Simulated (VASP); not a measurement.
# InSe (P6_3/mmc) in VASP: further runs, part 2 of 2

VASP 6.6.1. The steps go on from the part before.

**4. Single point, PBE+D3(BJ)**

This run uses another cell than the first one, of 29.50 Å³/atom.

The input, INCAR:

```
SYSTEM = InSe
PREC = Accurate
ENCUT = 520
EDIFF = 1E-6
ISMEAR = 0
SIGMA = 0.02
LREAL = .False.
LASPH = .True.
NELM = 60
ALGO = Normal
ISIF = 2
LWAVE = .False.
LCHARG = .False.
GGA = PE
IVDW = 12
NBANDS = 48
```

The input, KPOINTS:

```
regular mesh
0
Gamma
  12 12 2
  0 0 0
```

The input, POSCAR:

```
InSe
1.0
    4.0317714857      0.0000000000      0.0000000000
   -2.0158857428      3.4916165289      0.0000000000
    0.0000000000      0.0000000000     16.7623716981
In Se
4 4
Direct
    0.3333333333      0.6666666667      0.1666581952
    0.6666666667      0.3333333333      0.6666581952
    0.3333333333      0.6666666667      0.3333418048
    0.6666666667      0.3333333333      0.8333418048
    0.3333333333      0.6666666667      0.5898711343
    0.6666666667      0.3333333333      0.0898711343
    0.3333333333      0.6666666667      0.9101288657
    0.6666666667      0.3333333333      0.4101288657
```

Potentials or basis: VASP PAW PBE potentials, release 64 (In_d, Se).

Command:

```bash
$ cat potpaw_PBE.64/In_d/POTCAR potpaw_PBE.64/Se/POTCAR > POTCAR
$ mpirun -np 1 vasp_std > vasp.out
```

OUTCAR:

```text
SYSTEM = InSe
   PREC = Accurate
   ENCUT = 520
   EDIFF = 1E-6
   ISMEAR = 0
   LREAL = .False.
   LASPH = .True.
   NELM = 60
   ISIF = 2
   GGA = PE
   IVDW = 12
 IVDW          = 12

 ion  position               nearest neighbor table
   1  0.333  0.667  0.167-   6 2.66   6 2.66   6 2.66   3 2.79
   2  0.667  0.333  0.667-   5 2.66   5 2.66   5 2.66   4 2.79
   3  0.333  0.667  0.333-   8 2.66   8 2.66   8 2.66   1 2.79
   4  0.667  0.333  0.833-   7 2.66   7 2.66   7 2.66   2 2.79
   5  0.333  0.667  0.590-   2 2.66   2 2.66   2 2.66
   6  0.667  0.333  0.090-   1 2.66   1 2.66   1 2.66
   7  0.333  0.667  0.910-   4 2.66   4 2.66   4 2.66
   8  0.667  0.333  0.410-   3 2.66   3 2.66   3 2.66

  LATTYP: Found a hexagonal cell.
 ALAT       =     4.0317714857
 C/A-ratio  =     4.1575698815

  Lattice vectors:

 A1 = (   4.0317714857,   0.0000000000,   0.0000000000)
 A2 = (  -2.0158857428,   3.4916165289,   0.0000000000)
 A3 = (   0.0000000000,   0.0000000000,  16.7623716981)

Analysis of symmetry for initial positions (statically):
=====================================================================
 Subroutine PRICEL returns:
 Original cell was already a primitive cell.

 Routine SETGRP: Setting up the symmetry group for a
 hexagonal supercell.

 Subroutine GETGRP returns: Found 24 space group operations
 (whereof 12 operations were pure point group operations)
 out of a pool of 24 trial point group operations.

The static configuration has the point symmetry D_3d.
 The point group associated with its full space group is D_6h.

Analysis of symmetry for dynamics (positions and initial velocities):
=====================================================================
 Subroutine PRICEL returns:
[... 144 lines left out ...]
  Fermi-wavevector in a.u.,A,eV,Ry     =   1.122174  2.120601 17.133458  1.259274
  Thomas-Fermi vector in A             =   2.258832
   LORBIT       =      0    0 simple, 1 ext, 2 COOP (PROOUT), +10 PAW based schemes
   GGA     = PE    functional components
   LHFCALC =     F    Hartree Fock is set to
   AEXX    =    0.0000 exact exchange contribution
   IVDW    =    12    specifies the selected vdW correction
   LEPSILON=     F    determine dielectric tensor
   LRPA    =     F    only Hartree local field effects (RPA)
 non-spin polarized calculation
 Gauss-broadening in eV      SIGMA  =   0.02
  energy-cutoff  :      520.00
  volume of cell :      235.97
 maximum number of plane-waves:      6404
 NGX is ok and might be reduce to    30

 number of electron      76.0000013 magnetization

 Free energy of the ion-electron system (eV)
  ---------------------------------------------------
  ext. energy  EPLUGINS =         0.00000000
  ---------------------------------------------------
  free energy    TOTEN  =       -28.32078033 eV

  energy without entropy =      -28.32078033  energy(sigma->0) =      -28.32078033

 E-fermi :   4.1165     XC(G=0):  -8.8748

 val. band max:        4.0144685690   @ k =   0.0000   0.0000   0.0000
 cond. band min:       4.3702278657   @ k =   0.0000   0.0000   0.0000
 fundamental gap:      0.3557592967
 Fermi energy:         4.1164620562

 k-point     1 :       0.0000    0.0000    0.0000
  band No.  band energies     occupation
      1     -10.7719      2.00000
      2     -10.7711      2.00000
      3     -10.5869      2.00000
      4     -10.5869      2.00000
      5     -10.5865      2.00000
      6     -10.5865      2.00000
[... 1213 lines left out ...]
     47       8.5451      0.00000
     48       8.5451      0.00000

 [... further k-points ...]

------------------------ aborting loop because EDIFF is reached ----------------------------------------

 Edisp (eV)   -2.37451

 E8    (eV) :    -1.0880

  FORCE on cell =-STRESS in cart. coord.  units (eV):
  Direction    XX          YY          ZZ          XY          YZ          ZX
  --------------------------------------------------------------------------------------
  -------------------------------------------------------------------------------------
  Total       0.06364     0.06364     0.04712     0.00000     0.00000     0.00000
  in kB       0.43210     0.43210     0.31994     0.00000     0.00000     0.00000
  external pressure =        0.39 kB  Pullay stress =        0.00 kB

 VOLUME and BASIS-vectors are now :
 -----------------------------------------------------------------------------
  energy-cutoff  :      520.00
  volume of cell :      235.97
      direct lattice vectors                 reciprocal lattice vectors
     4.031771486  0.000000000  0.000000000     0.248029930  0.143200147  0.000000000
    -2.015885743  3.491616529  0.000000000     0.000000000  0.286400294  0.000000000
     0.000000000  0.000000000 16.762371698     0.000000000  0.000000000  0.059657429

 POSITION                                       TOTAL-FORCE (eV/Angst)
 -----------------------------------------------------------------------------------
     -0.00000      2.32774      2.79359        -0.000000      0.000000      0.015798
      2.01589      1.16387     11.17477         0.000000     -0.000000      0.015798
     -0.00000      2.32774      5.58760        -0.000000     -0.000000     -0.015798
      2.01589      1.16387     13.96879         0.000000      0.000000     -0.015798
     -0.00000      2.32774      9.88764        -0.000000     -0.000000     -0.013005
      2.01589      1.16387      1.50645         0.000000      0.000000     -0.013005
     -0.00000      2.32774     15.25592        -0.000000      0.000000      0.013005
      2.01589      1.16387      6.87473         0.000000      0.000000      0.013005
 -----------------------------------------------------------------------------------
    total drift:                               -0.000000      0.000000      0.000000

  FREE ENERGIE OF THE ION-ELECTRON SYSTEM (eV)
  ---------------------------------------------------
  free  energy   TOTEN  =       -30.6952854352 eV

  energy  without entropy=      -30.6952854352  energy(sigma->0) =      -30.69528544
```

stdout:

```text
POSCAR found type information on POSCAR InSe
 POSCAR found :  2 types and       8 ions
 scaLAPACK will be used
 LDA part: xc-table for (Slater+PW92), standard interpolation
 POSCAR, INCAR and KPOINTS ok, starting setup
 FFT: planning ... GRIDC
 FFT: planning ... GRID_SOFT
 FFT: planning ... GRID
 WAVECAR not read
 entering main loop
```

It took 6.9 min on 1 thread of Intel Xeon Platinum 8488C (Sapphire Rapids), shared host; peak memory 0.53 GiB.

Results:

| Quantity | Value |
| --- | --- |
| Free energy | -30.6953 eV |
| Pressure | 0.0 GPa |
| Largest force | 0.016 eV/Å |
| Band gap on the k mesh | 0.36 eV |
| Dispersion energy per atom | -0.297 eV |

Forces on the atoms (eV/Å):
```
In   0.000  0.000  0.016
In   0.000  0.000  0.016
In   0.000  0.000 -0.016
In   0.000  0.000 -0.016
Se   0.000  0.000 -0.013
Se   0.000  0.000 -0.013
Se   0.000  0.000  0.013
Se   0.000  0.000  0.013
```

Caveat: spin-orbit coupling is left out, which moves the levels of the heavy elements.

**5. Overview**

```csv
task,cell,k mesh,cutoff (eV),smearing,gap on the mesh (eV),pressure (GPa),largest force (eV/Å)
relaxation of cell and atoms,"relaxed from a = 4.044, b = 4.044, c = 16.762 Å, angles 90.0, 90.0, 120.0°, 8 atoms, atomic positions A",12 × 12 × 2,600,gaussian 0.02 eV,0.36,0.0,-
single point,"a = 4.044, b = 4.044, c = 16.762 Å, angles 90.0, 90.0, 120.0°, 8 atoms, atomic positions A",6 × 6 × 2,520,gaussian 0.1 eV,0.31,-0.1,0.04
single point,"a = 4.032, b = 4.032, c = 16.762 Å, angles 90.0, 90.0, 120.0°, 8 atoms, atomic positions B",12 × 12 × 2,520,gaussian 0.02 eV,0.36,0.0,0.02
```

Alike in all rows: level PBE+D3(BJ); potentials or basis VASP PAW PBE potentials, release 64 (In_d, Se); no spin polarisation.

Caveats: spin-orbit coupling is left out, which moves the levels of the heavy elements.

Total energies depend on the potentials used, so only differences within one code and one set of settings carry meaning.
